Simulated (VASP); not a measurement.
Here is a VASP 6.6.1 calculation.

File INCAR:

```
PREC = Accurate
ENCUT = 400
EDIFF = 1E-6
ISMEAR = 0
SIGMA = 0.04
LREAL = False
LASPH = True
NELM = 120
ALGO = Normal
ISIF = 2
LWAVE = False
LCHARG = False
LDIPOL = True
IDIPOL = 3
DIPOL = 0.5 0.5 0.619
GGA = PS
IVDW = 13
NBANDS = 20
GGA_COMPAT = False
NELMDL = -8
```

The input KPOINTS:

```
Automatic mesh
0
Gamma
  12 12 1
```

Contents of POSCAR:

```
MoSeS
1.0
    3.1854233459      0.0000000000      0.0000000000
   -1.5927116730      2.7586575394      0.0000000000
    0.0000000000      0.0000000000     25.1626816510
S Mo Se
1 1 1
Direct
    0.6666666667      0.3333333333      0.5535813129
    0.3333333333      0.6666666667      0.6181821641
    0.6666666667      0.3333333333      0.6858528928
```

Potentials or basis: VASP PAW PBE potentials, release 64 (S, Mo_sv, Se).

Launch:

```sh
$ cat potpaw_PBE.64/S/POTCAR potpaw_PBE.64/Mo_sv/POTCAR potpaw_PBE.64/Se/POTCAR > POTCAR
$ mpirun -np 1 vasp_std > vasp.out
```

(1) What does it give for the band gap on the k mesh?

(2) Predict the largest force.

## Answers

(1) 1.57 eV, indirect (least direct gap 1.83 eV).

(2) 1.498 eV/Å.

Caveat: the PAW data sets were made with another functional, which shifts forces and pressure a little.

The PBEsol+D4 single point behind this (3 atoms in its input) took 64 s (wall time) on one MPI rank of Intel Xeon 6975P-C (Granite Rapids). The host was shared with other jobs, which can slow a run.
